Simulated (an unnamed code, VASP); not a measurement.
TaH4: VASP beside the unnamed code

Contents of INCAR:

```
ALGO     = Normal         # electronic algorithm
EDIFF    = 1E-7           # SCF threshold, eV
EDIFFG   = -0.08          # ionic threshold
ENCUT    = 500            # plane-wave cutoff, eV
GGA      = PE             # functional
GGA_COMPAT= F            
IBRION   = 2              # ionic algorithm
ISIF     = 3              # what is computed and relaxed
ISMEAR   = 0              # smearing method
LASPH    = T              # aspherical terms in the spheres
LCHARG   = F              # write CHGCAR
LREAL    = F              # projectors in reciprocal space
LWAVE    = F              # write WAVECAR
NELM     = 120            # most SCF steps
NELMIN   = 4            
NSW      = 36             # ionic steps
PREC     = Accurate       # precision mode
SIGMA    = 0.15           # smearing width, eV
```

File KPOINTS:

```
k-points
0
Gamma
  5 5 5
```

The input POSCAR:

```
TaH4
1.0
   -1.7500000000      1.7500000000      3.7000000000
    1.7500000000     -1.7500000000      3.7000000000
    1.7500000000      1.7500000000     -3.7000000000
Ta H
1 4
Direct
    0.0000000000      0.0000000000      0.0000000000
    0.5600000000      0.5600000000      0.0000000000
    0.4400000000      0.4400000000      0.0000000000
    0.2500000000      0.7500000000      0.5000000000
    0.7500000000      0.2500000000      0.5000000000
```

Input for the unnamed code:

```yaml
crystal:
  lattice:
    - [-1.75, 1.75, 3.7]
    - [1.75, -1.75, 3.7]
    - [1.75, 1.75, -3.7]
  atoms:
    - { symbol: Ta, position: [0.0, 0.0, 0.0] }
    - { symbol: H, position: [0.56, 0.56, 0.0] }
    - { symbol: H, position: [0.44, 0.44, 0.0] }
    - { symbol: H, position: [0.25, 0.75, 0.5] }
    - { symbol: H, position: [0.75, 0.25, 0.5] }
basis:
  ecutwfc: 420
kpoints:
  mp_grid: { grid: [5, 5, 5] }
hamiltonian:
  xc: pbe
scf:
  occupations: { method: gaussian, width: 0.15 }
  lower_state_search: "off"
output:
  forces: true
  stress: true
  eigenvalues: true
relax:
  adjacent_minimum: "off"
  f_tol: 0.08
  max_steps: 16
  cell: { stress_tol: 0.8 }
```

Alike in both runs: task relaxation of cell and atoms; functional PBE; k mesh 5 × 5 × 5; occupations gaussian, width 0.15 eV; no spin polarisation.

|  | VASP | unnamed code |
| --- | --- | --- |
| version | VASP 6.6.1 | unnamed code |
| potentials or method | VASP PAW PBE potentials, release 64 (Ta_pv, H), cutoff 500 eV | scalar-relativistic, plane waves, PAW |
| valence electrons in the cell | 15 | 17 |

The unnamed code gave:

- gap on the k mesh at the Fermi level, each at its own relaxed structure (eV): none
- relaxed volume (Å³/atom): 5.66
- relaxed cell length with the largest relative difference (Å): 3.427

**Question.** Which values does VASP return?

**Answer.** gap on the k mesh at the Fermi level, each at its own relaxed structure (eV): none; relaxed volume (Å³/atom): 5.64; relaxed cell length with the largest relative difference (Å): 3.425.

A gap of «none» marks a metal or a gap that the smearing closes. VASP's potentials hold 15 valence electrons a cell and the unnamed code's 17, so a difference there can come from the potentials and not from the codes.

The k mesh is coarse, so the values compare programs but aren't converged. Neither program's run includes spin-orbit coupling. Noted on VASP's run: the volume moved by over 15 %.

Time and hardware:

|  | VASP | unnamed code |
| --- | --- | --- |
| wall time | not given | 7.3 s |
| run on | 1 core | 1 thread |
| processor | Intel Xeon 8259CL | AMD EPYC 9R45 (Zen 5) |
| launch command | `mpirun -np 1 vasp_std > vasp.out` | `dft run input.yaml --threads 1 --pin off --max-ram 2560MiB --backend cpu --events-out ev --progress --plain --runs-dir out` |

Each run was timed once on a host shared with other jobs, which can slow it. The unnamed code's time covers its whole relaxation, of 13 steps. The unnamed code was a development build.
